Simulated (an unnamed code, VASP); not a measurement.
## CoO in VASP and in the unnamed code

Contents of INCAR:

```
ALGO = Normal
EDIFF = 1E-7
EDIFFG = -0.01
ENCUT = 700
GGA = PE
GGA_COMPAT = False
IBRION = 2
ISIF = 3
ISMEAR = 0
ISPIN = 2
LASPH = True
LCHARG = False
LDAU = True
LDAUJ = 0 0
LDAUL = 2 -1
LDAUPRINT = 1
LDAUTYPE = 2
LDAUU = 3.32 0
LMAXMIX = 4
LORBIT = 11
LREAL = False
LWAVE = False
MAGMOM = 2.88 0.32
NELM = 200
NELMIN = 4
NSW = 100
PREC = Accurate
SIGMA = 0.02
```

Contents of KPOINTS:

```
k-points
0
Gamma
  10 10 10
```

File POSCAR:

```
CoO
1.0
    2.6602456836      0.0000000000      0.0000000000
    0.0000000000      2.6602456836      0.0000000000
    0.0000000000      0.0000000000      2.6602456836
Co O
1 1
Direct
    0.0000000000      0.0000000000      0.0000000000
    0.5000000000      0.5000000000      0.5000000000
```

Input for the unnamed code:

```yaml
crystal:
  lattice:
    - [2.6602456836, 0.0, 0.0]
    - [0.0, 2.6602456836, 0.0]
    - [0.0, 0.0, 2.6602456836]
  atoms:
    - { symbol: Co, position: [0.0, 0.0, 0.0], spin: 2.88 }
    - { symbol: O, position: [0.5, 0.5, 0.5], spin: 0.32 }
basis:
  ecutwfc: 420
kpoints:
  mp_grid: { grid: [10, 10, 10] }
hamiltonian:
  xc: pbe
  hubbard: { sites: [{ species: Co, l: d, u_eff: 3.32 }] }
scf:
  occupations: { method: gaussian, width: 0.02 }
output:
  forces: true
  stress: true
  eigenvalues: true
  populations: true
magnetization:
  spin_polarized: true
relax:
  adjacent_minimum: "off"
  f_tol: 0.01
  max_steps: 80
  cell: { stress_tol: 0.05 }
```

Alike in both runs: task relaxation of cell and atoms; functional PBE; k mesh 10 × 10 × 10; occupations gaussian, width 0.02 eV; collinear spin; Hubbard terms Co d U = 3.32 eV.

|  | VASP | unnamed code |
| --- | --- | --- |
| version | VASP 6.6.1 | unnamed code |
| potentials or method | VASP PAW PBE potentials, release 64 (Co_sv, O) | scalar-relativistic, plane waves, PAW |
| plane-wave cutoff (eV) | 700 | 420 |
| valence electrons in the cell | 23 | 23 |

```tsv
	VASP	unnamed code	unnamed code less VASP
gap on the k mesh at the Fermi level, each at its own relaxed structure (eV)	1.03	0.87	-0.167
net moment per atom (μB)	1.50	1.50	0.000
size of the moment on the site where the two differ most (μB)	0.27	0.29	+0.026
relaxed volume (Å³/atom)	9.29	9.42	+0.138
relaxed length of the cell vector where the two differ most in proportion (Å)	2.648	2.661	+0.0130
```

Site moments also hang on the region over which each program counts them. The programs project onto different local orbitals, so the same U acts differently, and such runs can settle in different states.

How long it took:

- unnamed code: 6 s of wall time on 1 thread of an AMD EPYC 9R45 (Zen 5), started by `dft run input.yaml --threads 1 --pin off --max-ram 2560MiB --backend cpu --events-out ev --progress --plain --runs-dir out`.

Each run was timed once on a shared host, so it is rough. The unnamed code's time covers its whole relaxation, of 4 steps. The unnamed code was a development build.
